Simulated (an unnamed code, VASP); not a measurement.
**Be3PdCl3: VASP beside the unnamed code**

File INCAR:

```
SYSTEM = Be3PdCl3
PREC = Accurate
ENCUT = 600
EDIFF = 1E-7
ISMEAR = 0
SIGMA = 0.1
LREAL = .FALSE.
LASPH = .TRUE.
NELM = 120
ALGO = Normal
ISIF = 3
LWAVE = .FALSE.
LCHARG = .FALSE.
GGA = PE
IBRION = 2
NSW = 90
EDIFFG = -0.04
GGA_COMPAT = .FALSE.
NELMIN = 4
```

File KPOINTS:

```
regular mesh
0
G
  4 4 4
  0 0 0
```

File POSCAR:

```
Be3PdCl3
1.0
    4.9469794673      0.0000000000      0.0000000000
    0.0000000000      4.9469794673      0.0000000000
    0.0000000000      0.0000000000      4.9469794673
Be Pd Cl
3 1 3
Direct
    0.5000000000      0.0000000000      0.0000000000
    0.0000000000      0.5000000000      0.0000000000
    0.0000000000      0.0000000000      0.5000000000
    0.0000000000      0.0000000000      0.0000000000
    0.0000000000      0.5000000000      0.5000000000
    0.5000000000      0.0000000000      0.5000000000
    0.5000000000      0.5000000000      0.0000000000
```

Input for the unnamed code:

```yaml
crystal:
  lattice:
    - [4.9469794673, 0.0, 0.0]
    - [0.0, 4.9469794673, 0.0]
    - [0.0, 0.0, 4.9469794673]
  atoms:
    - { symbol: Be, position: [0.5, 0.0, 0.0] }
    - { symbol: Be, position: [0.0, 0.5, 0.0] }
    - { symbol: Be, position: [0.0, 0.0, 0.5] }
    - { symbol: Pd, position: [0.0, 0.0, 0.0] }
    - { symbol: Cl, position: [0.0, 0.5, 0.5] }
    - { symbol: Cl, position: [0.5, 0.0, 0.5] }
    - { symbol: Cl, position: [0.5, 0.5, 0.0] }
basis:
  ecutwfc: 420
kpoints:
  mp_grid: { grid: [4, 4, 4] }
hamiltonian:
  xc: pbe
scf:
  occupations: { method: gaussian, width: 0.1 }
  lower_state_search: "off"
output:
  forces: true
  stress: true
  eigenvalues: true
relax:
  adjacent_minimum: "off"
  f_tol: 0.04
  max_steps: 70
  cell: { stress_tol: 0.4 }
```

Alike in both runs: task relaxation of cell and atoms; functional PBE; k mesh 4 × 4 × 4; occupations gaussian, width 0.1 eV; no spin polarisation.

```csv
,VASP,unnamed code
version,VASP 6.6.1,unnamed code
potentials or method,"VASP PAW PBE potentials, release 64 (Be, Pd, Cl), cutoff 600 eV","scalar-relativistic, plane waves, PAW"
valence electrons in the cell,37,45
```

The unnamed code gave:

```
gap on the k mesh at the Fermi level, each at its own relaxed structure (eV) : none
relaxed volume (Å³/atom)                                                     : 15.39
relaxed cell length with the largest relative difference (Å)                 : 4.758
```

Problem. What did VASP give for the same quantities?

Solution. gap on the k mesh at the Fermi level, each at its own relaxed structure (eV): none; relaxed volume (Å³/atom): 15.37; relaxed cell length with the largest relative difference (Å): 4.756.

A gap of «none» marks a metal or a gap that the smearing closes. VASP's potentials hold 37 valence electrons a cell and the unnamed code's 45, so a difference there can come from the potentials and not from the codes.

Run times:

- unnamed code: 7.3 s of wall time on 1 thread of an Intel Xeon Platinum 8488C (Sapphire Rapids), started by `dft run input.yaml --threads 1 --pin off --max-ram 2560MiB --backend cpu --events-out ev --progress --plain --runs-dir out`.

Each time is that of a single run on a host shared with other jobs, which can slow it. The unnamed code's time covers its whole relaxation, of 4 steps. The unnamed code was a development build.
